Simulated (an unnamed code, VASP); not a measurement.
## TlBr in VASP and in the unnamed code

File INCAR:

```
  ALGO = Normal
  EDIFF = 1E-6
  ENCUT = 500
  GGA_COMPAT = F
  ISIF = 2
  ISMEAR = -1
  LASPH = T
  LCHARG = F
  LREAL = F
  LWAVE = F
  NBANDS = 17
  NELM = 120
  PREC = Accurate
  SIGMA = 0.05
```

KPOINTS

```
k-points
0
Gamma
  7 7 7
```

The input POSCAR:

```
TlBr
1.0
    3.9800000000      0.0000000000      0.0000000000
    0.0000000000      3.9800000000      0.0000000000
    0.0000000000      0.0000000000      3.9800000000
Tl Br
1 1
Direct
    0.0000000000      0.0000000000      0.0000000000
    0.5000000000      0.5000000000      0.5000000000
```

input.yaml

```yaml
crystal:
  lattice:
    - [3.98, 0.0, 0.0]
    - [0.0, 3.98, 0.0]
    - [0.0, 0.0, 3.98]
  atoms:
    - { symbol: Tl, position: [0.0, 0.0, 0.0] }
    - { symbol: Br, position: [0.5, 0.5, 0.5] }
hamiltonian:
  xc: lda
  pseudopotentials: { kind: paw }
kpoints:
  mp_grid: { grid: [7, 7, 7] }
scf:
  occupations: { method: fermi_dirac, width: 0.05 }
output:
  forces: true
  stress: true
  eigenvalues: true
```

Alike in both runs: task single point; functional LDA; k mesh 7 × 7 × 7; occupations fermi-dirac, width 0.05 eV; no spin polarisation.

```csv
,VASP,unnamed code
version,VASP 6.6.1,unnamed code
potentials or method,"VASP PAW LDA potentials, release 64 (Tl_d, Br)",unnamed-code PAW
plane-wave cutoff (eV),500,420
valence electrons in the cell,20,20
```

VASP gave:

| Item | Value |
| --- | --- |
| gap on the k mesh at the Fermi level (eV) | 2.12 |
| least direct gap on the mesh (eV) | 2.12 |
| pressure (GPa) | -2.7 |

Question: Which values does the unnamed code return?

Answer: gap on the k mesh at the Fermi level (eV): 2.13; least direct gap on the mesh (eV): 2.13; pressure (GPa): -2.7.

LDA's correlation is that of Perdew and Zunger in VASP and of Perdew and Wang (1992) in the unnamed code.

Neither program's run includes spin-orbit coupling. Noted on the unnamed code's run: odd divisions of the mesh miss points on the zone boundary, where band edges often lie, so the gap on the mesh can be too wide.

Time and hardware:

|  | VASP | unnamed code |
| --- | --- | --- |
| wall time | not given | 0.91 s |
| run on | 1 core | 1 thread |
| processor | Intel Xeon 8259CL | Intel Xeon at 2.3 GHz |
| launch command | `mpirun -np 1 vasp_std > vasp.out` | `dft run input.yaml --threads 1 --pin off --max-ram 3584MiB --backend cpu --events-out ev --progress --plain --runs-dir out` |

Each time is that of a single run on a shared host, so it is rough. A time includes anything else that the run computed. The unnamed code was a development build.
